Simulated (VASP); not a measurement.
Here is a VASP 6.6.1 calculation.

The input INCAR:

```
SYSTEM = Cr
PREC     = Accurate       ! precision mode
ENCUT    = 520            ! plane-wave cutoff, eV
EDIFF    = 1E-6           ! SCF threshold, eV
ISMEAR   = 0              ! smearing method
SIGMA    = 0.1            ! smearing width, eV
LREAL    = .FALSE.        ! projectors in reciprocal space
LASPH    = .TRUE.         ! aspherical terms in the spheres
NELM     = 100            ! most SCF steps
ALGO     = Normal         ! electronic algorithm
ISIF     = 2              ! what is computed and relaxed
LWAVE    = .FALSE.        ! write WAVECAR
LCHARG   = .TRUE.         ! write CHGCAR
GGA      = PE             ! functional
LELF     = .TRUE.         ! ELF
LVHAR    = .TRUE.       
NBANDS   = 12             ! bands
```

The input KPOINTS:

```
Automatic mesh
0
G
  20 20 20
  0 0 0
```

The input POSCAR:

```
Cr
1.0
   -1.4239150086      1.4239150086      1.4239150086
    1.4239150086     -1.4239150086      1.4239150086
    1.4239150086      1.4239150086     -1.4239150086
Cr
1
Direct
    0.0000000000      0.0000000000      0.0000000000
```

Potentials or basis: VASP PAW PBE potentials, release 64 (Cr_pv).

The run is started by

```sh
$ cat potpaw_PBE.64/Cr_pv/POTCAR > POTCAR
$ mpirun -np 1 vasp_std > vasp.out
```

(1) What does it give for the band gap on the k mesh?

(2) Estimate the pressure.

## Answers

(1) zero (band 6 reaches 13.42 eV, above the bottom of band 7 at 10.06 eV).

(2) -1.1 GPa.

Caveat: the run has no spin polarisation.

The PBE single point behind this needed 15 s (wall time) on one MPI rank of Intel Xeon Platinum 8375C (Ice Lake). The host was shared with other jobs, which can slow a run.
